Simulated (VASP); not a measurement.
**SiRu: single point with PBEsol**

Crystal: SiRu.

```
Si Ru
1.0
     2.90980    0.00000    0.00000
     0.00000    2.90980    0.00000
     0.00000    0.00000    2.90980
Si Ru
1 1
Direct
  0.00000 0.00000 0.00000
  0.50000 0.50000 0.50000
```

```yaml
Program: VASP 6.6.1
Task: single point
Functional: PBEsol
Potentials_or_basis: VASP PAW PBE potentials, release 64 (Si, Ru_pv)
Cutoff: 500 eV
k_mesh: 14 × 14 × 14
Occupations: gaussian, width 0.1 eV
Spin: no spin polarisation
Dipole_correction: no
Further_INCAR_settings: ALGO = Normal; EDIFF = 1e-06; NBANDS = 16
```

```json
{"Pressure": "0.1 GPa", "Band gap on the k mesh": "zero (bands 9 and 10 overlap by 0.97 eV)"}
```

Levels at points of the mesh, in eV from the Fermi level:
```tsv
k point	band 5	band 6	band 7	band 8	band 9	band 10	band 11	band 12	band 13	band 14
(0.00, 0.00, 0.00)	-5.30	-5.30	-0.98	-0.98	-0.98	2.57	2.57	2.57	9.38	9.38
(0.50, 0.00, 0.00)	-8.49	-4.30	-3.45	-3.45	-0.64	1.11	5.31	8.91	8.91	9.34
(0.50, 0.50, 0.00)	-4.70	-4.37	-4.37	-2.59	-2.59	0.61	3.31	4.39	5.92	10.81
(0.50, 0.50, 0.50)	-7.26	-7.26	-3.25	0.72	0.72	2.69	2.69	2.69	6.46	6.46
```

Run time: 50 s on 1 thread of AMD EPYC 7R43 64-Core Processor (Zen 3) (shared host), peak memory 0.13 GiB.

Caveat: the PAW data sets were made with another functional, which shifts forces and pressure a little.
